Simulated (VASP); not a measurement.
## Co: single point with LDA

The system is Co.

```xyz
2
Lattice="2.5074 0.0000 0.0000 -1.2537 2.1715 0.0000 0.0000 0.0000 4.0699" Properties=species:S:1:pos:R:3 pbc="T T T"
Co    0.0000    1.4476    1.0175
Co    1.2537    0.7238    3.0524
```

* Program: VASP 6.6.1
* Task: single point
* Functional: LDA
* Potentials or basis: VASP PAW LDA potentials, release 64 (Co)
* Cutoff: 600 eV
* k mesh: 12 × 12 × 7
* Occupations: fermi-dirac, width 0.08 eV
* Spin: collinear spin, ferromagnetic start
* Starting moments: [2.0, 2.0] μB

The pressure is -22.4 GPa, the net moment is 3.11 μB per cell and the site moments are Co +1.56 μB. The valence electrons inside the program's atomic spheres are Co 8.24.

Stress tensor (GPa, compression positive):
```
-21.82   0.00   0.00
  0.00 -21.82   0.00
  0.00   0.00 -23.63
```

Levels at points of the mesh, in eV from the Fermi level:
Spin up:
```
           k point  band 9  band 10  band 11  band 12  band 13  band 14
(0.00, 0.00, 0.00)   -1.72    -0.65    -0.65    -0.09     6.21    21.86
(0.50, 0.00, 0.00)   -0.44    -0.37     1.38     3.32     9.52    10.12
```
Spin down:
| k point | band 3 | band 4 | band 5 | band 6 | band 7 | band 8 | band 9 | band 10 | band 11 | band 12 |
| --- | --- | --- | --- | --- | --- | --- | --- | --- | --- | --- |
| (0.00, 0.00, 0.00) | -1.01 | -0.96 | -0.96 | -0.62 | -0.62 | -0.20 | -0.20 | 0.06 | 0.97 | 0.97 |
| (0.50, 0.00, 0.00) | -3.12 | -1.66 | -1.10 | -1.02 | -0.63 | 1.11 | 1.21 | 1.26 | 2.51 | 4.25 |

Wall time 72 s on 1 thread of Intel(R) Xeon(R) Processor (Emerald Rapids) (shared host), peak memory 0.18 GiB.

Caveat: the cell stands under tension.
